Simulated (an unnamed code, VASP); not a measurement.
**ZrV3 in VASP and in the unnamed code**

```
CELL_PARAMETERS angstrom
5.72832 0.00000 0.00000
-2.86416 4.96087 0.00000
0.00000 0.00000 4.65715
ATOMIC_POSITIONS crystal
Zr 0.33333 0.66667 0.25000
Zr 0.66667 0.33333 0.75000
V 0.85498 0.70996 0.25000
V 0.14502 0.85498 0.75000
V 0.29004 0.14502 0.25000
V 0.14502 0.29004 0.75000
V 0.85498 0.14502 0.25000
V 0.70996 0.85498 0.75000
```

Alike in both runs: functional PBE; k mesh 6 × 6 × 4; occupations gaussian, width 0.1 eV; no spin polarisation.

The unnamed code relaxed the structure, and its values are those at the end. VASP's run is a single point on that final structure, the one shown.

```csv
,VASP,unnamed code
version,VASP 6.6.1,unnamed code
potentials or method,"VASP PAW PBE potentials, release 64 (Zr_sv, V_sv)","scalar-relativistic, plane waves, PAW"
plane-wave cutoff (eV),520,420
valence electrons in the cell,102,102
```

|  | VASP | unnamed code | unnamed code less VASP |
| --- | --- | --- | --- |
| gap on the k mesh at the Fermi level (eV) | none | none | - |
| pressure (GPa) | 0.2 | 0.0 | -0.16 |
| rms of the force components (eV/Å) | 0.014 | 0.000 | -0.0138 |

A gap of «none» marks a metal or a gap that the smearing closes.

Time and hardware:

- unnamed code: 128 s of wall time on 1 thread of an Arm Neoverse V1, started by `dft run input.yaml --threads 1 --pin off --max-ram 2560MiB --backend cpu --events-out ev --progress --plain --runs-dir out`.

Each run was timed once on a shared host, so it is rough. The unnamed code's time covers its whole relaxation, of 11 steps. The unnamed code was a development build.
